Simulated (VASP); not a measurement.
# SnO2 in VASP: notebook, part 2 of 2

VASP 6.6.1.

## Step 3: Relaxation of shape and atoms at fixed volume, PBE (13.33 Å³/atom)

File INCAR:

```
SYSTEM = SnO2
ALGO     = Normal         ! electronic algorithm
EDIFF    = 1E-6           ! SCF threshold, eV
EDIFFG   = -0.01          ! ionic threshold
ENCUT    = 600            ! plane-wave cutoff, eV
GGA      = PE             ! functional
IBRION   = 2              ! ionic algorithm
ISIF     = 4              ! what is computed and relaxed
ISMEAR   = 0              ! smearing method
LASPH    = .True.         ! aspherical terms in the spheres
LCHARG   = .False.        ! write CHGCAR
LREAL    = .False.        ! projectors in reciprocal space
LWAVE    = .False.        ! write WAVECAR
NELM     = 100            ! most SCF steps
NSW      = 50             ! ionic steps
PREC     = Accurate       ! precision mode
SIGMA    = 0.02           ! smearing width, eV
```

File KPOINTS:

```
k-points
0
Gamma
  6 6 8
  0 0 0
```

File POSCAR:

```
SnO2
1.0
    4.9347027513      0.0000000000      0.0000000000
    0.0000000000      4.9349511786      0.0000000000
    0.0000000000      0.0000000000      3.2846978789
Sn O
2 4
Direct
    0.5000000000      0.5000000000      0.5000000000
    0.0000000000      0.0000000000      0.0000000000
    0.3073032038      0.3073781070      0.0000000000
    0.8073032038      0.1926218930      0.5000000000
    0.1926967962      0.8073781070      0.5000000000
    0.6926967962      0.6926218930      0.0000000000
```

Potentials or basis: VASP PAW PBE potentials, release 64 (Sn_d, O).

Launch:

```
cat potpaw_PBE.64/Sn_d/POTCAR potpaw_PBE.64/O/POTCAR > POTCAR
mpirun -np 1 vasp_std > vasp.out
```

OUTCAR:

```text
SYSTEM = SnO2
   EDIFF = 1E-6
   EDIFFG = -0.01
   ENCUT = 600
   GGA = PE
   IBRION = 2
   ISIF = 4
   ISMEAR = 0
   LASPH = .True.
   LREAL = .False.
   NELM = 100
   NSW = 50
   PREC = Accurate

 ion  position               nearest neighbor table
   1  0.500  0.500  0.500-   3 2.12   6 2.12   3 2.12   6 2.12   5 2.14   4 2.14
   2  0.000  0.000  0.000-   4 2.12   5 2.12   4 2.12   5 2.12   3 2.14   6 2.14
   3  0.307  0.307  0.000-   1 2.12   1 2.12   2 2.14
   4  0.807  0.193  0.500-   2 2.12   2 2.12   1 2.14
   5  0.193  0.807  0.500-   2 2.12   2 2.12   1 2.14
   6  0.693  0.693  0.000-   1 2.12   1 2.12   2 2.14

  LATTYP: Found a simple orthorhombic cell.
 ALAT       =     3.2846978789
 B/A-ratio  =     1.5023307876
 C/A-ratio  =     1.5024064193

  Lattice vectors:

 A1 = (   0.0000000000,   0.0000000000,   3.2846978789)
 A2 = (   4.9347027513,   0.0000000000,   0.0000000000)
[... 275 lines left out ...]

  energy without entropy =      -37.21439429  energy(sigma->0) =      -37.21439429

 E-fermi :   4.9702     XC(G=0): -10.6649

 val. band max:        4.8778313320   @ k =   0.0000   0.0000   0.0000
 cond. band min:       5.0565191489   @ k =   0.0000   0.0000   0.0000
 fundamental gap:      0.1786878169
 Fermi energy:         4.9701581617

 k-point     1 :       0.0000    0.0000    0.0000
  band No.  band energies     occupation
      1     -16.1013      2.00000
      2     -15.5843      2.00000
      3     -15.4122      2.00000
      4     -15.3848      2.00000
      5     -15.3848      2.00000
      6     -15.3251      2.00000
[... 805 lines left out ...]
     30      12.0144      0.00000
     31      14.1423      0.00000

 [... further k-points ...]

------------------------ aborting loop because EDIFF is reached ----------------------------------------

  FORCE on cell =-STRESS in cart. coord.  units (eV):
  Direction    XX          YY          ZZ          XY          YZ          ZX
  --------------------------------------------------------------------------------------
  -------------------------------------------------------------------------------------
  Total       -3.9706229     -3.9711279     -4.0253208     -0.0000000      0.0000000      0.0000000
  in kB      -79.5298091    -79.5399229    -80.6253830     -0.0000000      0.0000000      0.0000000
  external PRESSURE =     -79.8983717 kB  Pullay stress =       0.0000000 kB
[... 21 lines left out ...]
  FREE ENERGIE OF THE ION-ELECTRON SYSTEM (eV)
  ---------------------------------------------------
  free  energy   TOTEN  =       -37.2143942899 eV

  energy  without entropy=      -37.2143942899  energy(sigma->0) =      -37.21439429

 reached required accuracy - stopping structural energy minimisation
```

OSZICAR:

```text
N       E                     dE             d eps       ncg     rms          rms(c)
DAV:   1     0.687326199162E+03    0.68733E+03   -0.28500E+04  5299   0.276E+03
[... 23 lines left out ...]
       N       E                     dE             d eps       ncg     rms          rms(c)
DAV:   1    -0.372148505376E+02   -0.68726E-03   -0.10196E-01  5061   0.223E+00    0.169E-01
DAV:   2    -0.372146978816E+02    0.15266E-03   -0.44519E-03  6185   0.598E-01    0.979E-02
DAV:   3    -0.372143971343E+02    0.30075E-03   -0.34365E-04  7067   0.237E-01    0.245E-02
DAV:   4    -0.372143950831E+02    0.20512E-05   -0.13093E-04  6545   0.809E-02    0.768E-03
DAV:   5    -0.372143942539E+02    0.82926E-06   -0.13184E-05  5575   0.356E-02    0.279E-03
DAV:   6    -0.372143942899E+02   -0.36022E-07   -0.10707E-06  3785   0.143E-02
   3 F= -.37214394E+02 E0= -.37214394E+02  d E =-.277426E-02
```

Wall time 3.8 min (1 thread of AMD EPYC 9R45 (Zen 5), shared host); peak memory 0.31 GiB.

Results:

| Property | Result |
| --- | --- |
| Free energy | -37.2144 eV |
| Energy gained by relaxing | 0.5 meV/atom |
| Ionic steps | 3 |
| Pressure after relaxing | -8.0 GPa |
| Largest force after relaxing | 0.005 eV/Å |
| Band gap on the k mesh | 0.18 eV |

Forces in eV/Å, atoms in the order of the input:
```
Sn   0.000  0.000  0.000
Sn   0.000  0.000  0.000
O   -0.003 -0.003  0.000
O   -0.003  0.003  0.000
O    0.003 -0.003  0.000
O    0.003  0.003  0.000
```

The path:
```tsv
step	energy change (eV)	largest force (eV/Å)	pressure (GPa)	volume (Å³)
1	0.0000	0.0886	-8.42	79.99
2	-0.0025	0.0198	-8.12	79.99
3	-0.0028	0.0046	-7.99	79.99
```

Final structure:
```cif
data_structure
_symmetry_space_group_name_H-M 'P 1'
_symmetry_Int_Tables_number 1
_cell_length_a 4.9468
_cell_length_b 4.9471
_cell_length_c 3.2686
_cell_angle_alpha 90.000
_cell_angle_beta 90.000
_cell_angle_gamma 90.000
_cell_volume 79.99
loop_
_atom_site_label
_atom_site_type_symbol
_atom_site_fract_x
_atom_site_fract_y
_atom_site_fract_z
_atom_site_occupancy
Sn1 Sn 0.50000 0.50000 0.50000 1
Sn2 Sn 0.00000 0.00000 0.00000 1
O1 O 0.30814 0.30821 0.00000 1
O2 O 0.80814 0.19179 0.50000 1
O3 O 0.19186 0.80821 0.50000 1
O4 O 0.69186 0.69179 0.00000 1
```

Levels at points of the mesh, in eV from the valence-band top:
| k point | band 24 | band 25 | band 26 | band 27 | band 28 | band 29 |
| --- | --- | --- | --- | --- | --- | --- |
| (0.00, 0.00, 0.00) | -0.71 | -0.71 | 0.00 | 0.18 | 5.22 | 5.86 |
| (0.50, 0.00, 0.00) | -1.19 | -0.59 | -0.59 | 3.33 | 3.33 | 6.57 |
| (0.00, 0.50, 0.00) | -1.19 | -0.59 | -0.59 | 3.33 | 3.33 | 6.57 |
| (0.50, 0.50, 0.00) | -1.29 | -0.81 | -0.81 | 3.70 | 3.70 | 6.81 |
| (0.00, 0.00, 0.50) | -1.37 | -1.11 | -1.11 | 5.01 | 5.01 | 8.93 |
| (0.50, 0.00, 0.50) | -0.93 | -0.79 | -0.79 | 5.24 | 5.24 | 7.08 |
| (0.00, 0.50, 0.50) | -0.93 | -0.79 | -0.79 | 5.24 | 5.24 | 7.08 |
| (0.50, 0.50, 0.50) | -0.89 | -0.73 | -0.73 | 3.89 | 3.89 | 8.22 |

Caveat: semilocal functionals underestimate gaps, and a narrow one can read as zero; spin-orbit coupling is left out, which moves the levels of the heavy elements.
